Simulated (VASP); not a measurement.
A run of VASP 6.6.1 is set up as follows.

The input POSCAR:

```
HfC
1.0
    0.0000000000      2.3250000000      2.3250000000
    2.3250000000      0.0000000000      2.3250000000
    2.3250000000      2.3250000000      0.0000000000
Hf C
1 1
Direct
    0.5000000000      0.5000000000      0.5000000000
    0.0000000000      0.0000000000      0.0000000000
```

The input INCAR.step1:

```
SYSTEM = HfC
PREC     = Accurate       ! precision mode
ENCUT    = 520            ! plane-wave cutoff, eV
EDIFF    = 1E-5           ! SCF threshold, eV
ISMEAR   = -1             ! smearing method
SIGMA    = 0.05           ! smearing width, eV
LREAL    = .False.        ! projectors in reciprocal space
LASPH    = .True.         ! aspherical terms in the spheres
NELM     = 60             ! most SCF steps
ALGO     = Normal         ! electronic algorithm
ISIF     = 2              ! what is computed and relaxed
LWAVE    = .True.         ! write WAVECAR
NBANDS   = 14             ! bands
GGA      = PE             ! functional
KPAR     = 2
```

File INCAR.step2:

```
SYSTEM = HfC
PREC     = Accurate       ! precision mode
ENCUT    = 520            ! plane-wave cutoff, eV
EDIFF    = 1E-6           ! SCF threshold, eV
ISMEAR   = -1             ! smearing method
SIGMA    = 0.05           ! smearing width, eV
LREAL    = .False.        ! projectors in reciprocal space
LASPH    = .True.         ! aspherical terms in the spheres
NELM     = 60             ! most SCF steps
ALGO     = Normal         ! electronic algorithm
ISIF     = 2              ! what is computed and relaxed
LWAVE    = .False.        ! write WAVECAR
LCHARG   = .True.         ! write CHGCAR
GGA      = PE             ! functional
LHFCALC  = .True.         ! exact exchange
HFSCREEN = 0.2079         ! screening, 1/A
PRECFOCK = Normal       
LVHAR    = .True.       
NBANDS   = 14             ! bands
ISTART   = 1            
KPAR     = 2
```

KPOINTS

```
regular mesh
0
Gamma
  8 8 8
  0 0 0
```

Potentials or basis: VASP PAW PBE potentials, release 64 (Hf_pv, C).

Run with:

```sh
$ cat potpaw_PBE.64/Hf_pv/POTCAR potpaw_PBE.64/C/POTCAR > POTCAR
$ cp INCAR.step1 INCAR
$ mpirun -np 2 vasp_std > vasp.out
$ cp INCAR.step2 INCAR
$ mpirun -np 2 vasp_std > vasp.out
```

(1) Predict the band gap on the k mesh.

(2) Estimate the pressure.

## Answers

(1) zero (bands 7 and 8 overlap by 1.52 eV).

(2) -4.2 GPa.

Caveat: the cell stands under tension; the PAW data sets were made with another functional, which shifts forces and pressure a little; spin-orbit coupling is left out, which moves the levels of the heavy elements.

Cost: the HSE06 single point behind this (2 atoms in its input) needed 40 min of wall time on 2 MPI ranks of Intel Xeon Platinum 8488C (Sapphire Rapids). The host was shared with other jobs.
